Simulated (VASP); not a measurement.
Input of a VASP 6.6.1 run:

The input INCAR:

```
SYSTEM = NiO
PREC = Accurate
ENCUT = 600
EDIFF = 1E-6
ISMEAR = 0
SIGMA = 0.05
LREAL = .False.
LASPH = .True.
NELM = 200
ALGO = Normal
ISIF = 2
LWAVE = .False.
LCHARG = .False.
ISPIN = 2
MAGMOM = 1.81 0.32
LORBIT = 11
LMAXMIX = 4
LDAU = .True.
LDAUTYPE = 1
LDAUL = 2 -1
LDAUU = 3 0
LDAUJ = 0.7 0
LDAUPRINT = 1
GGA = PS
NBANDS = 19
GGA_COMPAT = .False.
```

File KPOINTS:

```
Automatic mesh
0
Gamma
  8 8 8
  0 0 0
```

Contents of POSCAR:

```
NiO
1.0
    0.0000000000      2.0913095100      2.0913095100
    2.0913095100      0.0000000000      2.0913095100
    2.0913095100      2.0913095100      0.0000000000
Ni O
1 1
Direct
    0.0000000000      0.0000000000      0.0000000000
    0.5000000000      0.5000000000      0.5000000000
```

Potentials or basis: VASP PAW PBE potentials, release 64 (Ni, O).

Command:

```sh
$ cat potpaw_PBE.64/Ni/POTCAR potpaw_PBE.64/O/POTCAR > POTCAR
$ mpirun -np 1 vasp_std > vasp.out
```

(1) Predict the pressure.

(2) Estimate the band gap on the k mesh.

(3) What does it give for the site moments?

(4) What does it give for the net moment?

Results:

(1) -4.4 GPa.

(2) 0.65 eV (least direct gap 1.62 eV).

(3) Ni +1.70; O +0.26 μB.

(4) 2.00 μB per cell.

Caveat: the cell stands under tension; the PAW data sets were made with another functional, which shifts forces and pressure a little; a cell with one magnetic atom can't hold antiferromagnetic order, which such compounds often take.

The PBEsol+U single point behind this (2 atoms in its input) took 37 s on one MPI rank of Intel Xeon 8481C. The host was shared, so the time is rough.
